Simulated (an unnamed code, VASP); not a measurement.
**InP in VASP and in the unnamed code**

File INCAR:

```
SYSTEM = InP
PREC = Accurate
ENCUT = 400
EDIFF = 1E-6
ISMEAR = 0
SIGMA = 0.02
LREAL = .False.
LASPH = .True.
NELM = 120
ALGO = Normal
ISIF = 2
LWAVE = .False.
LCHARG = .False.
LDIPOL = .True.
IDIPOL = 3
DIPOL = 0.5 0.5 0.500
NBANDS = 16
GGA_COMPAT = .False.
NELMDL = -8
```

The input KPOINTS:

```
Automatic mesh
0
Gamma
  9 9 1
  0 0 0
```

POSCAR

```
InP
1.0
    4.2780000000      0.0000000000      0.0000000000
   -2.1390000000      3.7048566774      0.0000000000
    0.0000000000      0.0000000000     28.0000000000
In P
1 1
Direct
    0.3333333333      0.6666666667      0.5178571429
    0.6666666667      0.3333333333      0.4821428571
```

Input for the unnamed code:

```yaml
crystal:
  lattice:
    - [4.278, 0.0, 0.0]
    - [-2.139, 3.7048566774, 0.0]
    - [0.0, 0.0, 28.0]
  atoms:
    - { symbol: In, position: [0.3333333333, 0.6666666667, 0.5178571429] }
    - { symbol: P, position: [0.6666666667, 0.3333333333, 0.4821428571] }
  periodic: [true, true, false]
basis:
  ecutwfc: 420
kpoints:
  mp_grid: { grid: [9, 9, 1] }
hamiltonian:
  xc: lda
scf:
  occupations: { method: gaussian, width: 0.02 }
output:
  forces: true
  stress: true
  eigenvalues: true
```

Alike in both runs: task single point; functional LDA; k mesh 9 × 9 × 1; occupations gaussian, width 0.02 eV; no spin polarisation.

```csv
,VASP,unnamed code
version,VASP 6.6.1,unnamed code
potentials or method,"VASP PAW LDA potentials, release 64 (In_d, P), cutoff 400 eV","scalar-relativistic, plane waves, PAW"
valence electrons in the cell,18,18
```

The unnamed code gave:

| Property | Result |
| --- | --- |
| gap on the k mesh at the Fermi level (eV) | 0.89 |
| least direct gap on the mesh (eV) | 0.99 |
| rms of the force components (eV/Å) | 1.037 |

What did VASP give for the same quantities?

gap on the k mesh at the Fermi level (eV): 0.88; least direct gap on the mesh (eV): 1.00; rms of the force components (eV/Å): 1.042.

LDA's correlation is that of Perdew and Zunger in VASP and of Perdew and Wang (1992) in the unnamed code. Atom by atom the forces differ by 0.005 eV/Å (rms over components).

Cost of the runs:

- unnamed code: 7.4 s of wall time on 1 thread of an Arm Neoverse V2, started by `dft run input.yaml --threads 1 --pin off --max-ram 3072MiB --backend cpu --events-out ev --progress --plain --runs-dir out`.

Each run was timed once on a host shared with other jobs, which can slow it. A run may also have computed things that aren't shown. The unnamed code was a development build.
